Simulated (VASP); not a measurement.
BeTe: electric field gradients with LDA

Crystal: BeTe.

```xyz
2
Lattice="0.0000 2.7700 2.7700 2.7700 0.0000 2.7700 2.7700 2.7700 0.0000" Properties=species:S:1:pos:R:3 pbc="T T T"
Be    0.0000    0.0000    0.0000
Te    1.3850    1.3850    1.3850
```

```
Program                : VASP 6.6.1
Task                   : electric field gradients
Functional             : LDA
Potentials or basis    : VASP PAW LDA potentials, release 64 (Be, Te)
Cutoff                 : 520 eV
k mesh                 : 9 × 9 × 9
Occupations            : fermi-dirac, width 0.05 eV
Spin                   : no spin polarisation
Dipole correction      : no
Further INCAR settings : ALGO = Normal; EDIFF = 1e-08; NBANDS = 11
```

| Item | Value |
| --- | --- |
| Pressure | 0.8 GPa |
| Band gap on the k mesh | 1.80 eV (least direct gap 3.54 eV) |
| Largest electric field gradient by atom | under 0.05 V/Å² on every atom |

Levels at points of the mesh, in eV from the valence-band top:
| k point | band 1 | band 2 | band 3 | band 4 | band 5 | band 6 | band 7 | band 8 |
| --- | --- | --- | --- | --- | --- | --- | --- | --- |
| (0.00, 0.00, 0.00) | -12.65 | 0.00 | 0.00 | 0.00 | 3.54 | 3.54 | 3.54 | 4.09 |

Wall time 13 s on 1 thread of Intel(R) Xeon(R) Platinum 8559C (Emerald Rapids), with other jobs on the host, peak memory 0.15 GiB.

Caveat: spin-orbit coupling is left out, which moves the levels of the heavy elements; an odd mesh through Γ misses points on the zone boundary, where band edges can lie.
